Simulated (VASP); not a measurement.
Crystal: KCl.

```
K Cl
1.0
     4.34008    0.00000    0.00000
    -2.17004    3.75862    0.00000
     0.00000    0.00000    7.63597
K Cl
2 2
Cartesian
  0.0000 0.0000 0.0000
  0.0000 0.0000 3.8180
  0.0000 2.5057 1.9090
  2.1700 1.2529 5.7270
```

Base run:

* Program: VASP 6.6.1
* Functional: PBE
* Potentials or basis: VASP PAW PBE potentials, release 64 (K_sv, Cl)
* Cutoff: 500 eV
* k mesh: 6 × 6 × 2, shifted
* Occupations: gaussian, width 0.01 eV
* Spin: no spin polarisation

Its results: band gap on the k mesh 5.52 eV; pressure 0.8 GPa.

Problem. The run is repeated on the same cell with these changes: k mesh from 6 × 6 × 2, shifted to 3 × 3 × 3, through Γ. What comes out?

Solution. Band gap on the k mesh 5.12 eV; pressure 0.8 GPa.

Caveats: some runs use coarse meshes; a shifted mesh leaves out Γ, where band edges can lie (at least some runs).

A k mesh can miss the band edges.

Run times: of two timed runs behind this (PBE single point; inputs of 4 atoms), the shorter took 38 s of wall time and the longer 42 s, on one MPI rank of Intel Xeon 8259CL. Launch command: `mpirun -np 1 vasp_std > vasp.out`. The hosts were shared, so the times are rough.
